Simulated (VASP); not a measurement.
Here is a VASP 6.6.1 calculation.

INCAR

```
SYSTEM = Fe
ALGO = Normal ; EDIFF = 1E-6
ENCUT = 520 ; GGA = PS
ISIF = 2 ; ISMEAR = 0
LASPH = .TRUE. ; LCHARG = .FALSE.
LREAL = .FALSE. ; LWAVE = .FALSE.
NBANDS = 15 ; NELM = 80
PREC = Accurate ; SIGMA = 0.15
```

File KPOINTS:

```
k-points
0
G
  24 24 12
  0 0 0
```

POSCAR

```
Fe
1.0
    2.4341575853      0.0000000000      0.0000000000
   -1.2170787927      2.1080423057      0.0000000000
    0.0000000000      0.0000000000      3.6882570912
Fe
2
Direct
    0.3333333333      0.6666666667      0.2500000000
    0.6666666667      0.3333333333      0.7500000000
```

Potentials or basis: VASP PAW PBE potentials, release 64 (Fe).

The run is started by

```sh
$ cat potpaw_PBE.64/Fe/POTCAR > POTCAR
$ mpirun -np 1 vasp_std > vasp.out
```

Predict the pressure.

13.4 GPa.

Estimate the band gap on the k mesh.

zero (bands 8 and 9 overlap by 2.12 eV).

Stress tensor (GPa, compression positive):
```
 5.86  0.00  0.00
 0.00  5.86  0.00
 0.00  0.00 28.36
```

Caveat: the cell differs from its parent crystal (strain -0.0400 x Voigt [0, 0, 1, 0, 0, 0]); the cell stands under pressure; the PAW data sets were made with another functional, which shifts forces and pressure a little; the run has no spin polarisation. Spin polarisation is off, so any magnetic state and its effect on volume and gap are missing.

Run time: the PBEsol single point behind this (2 atoms in its input) took 55 s of wall time on one MPI rank of Intel Xeon Platinum 8488C (Sapphire Rapids). The host was shared with other jobs, which can slow a run.
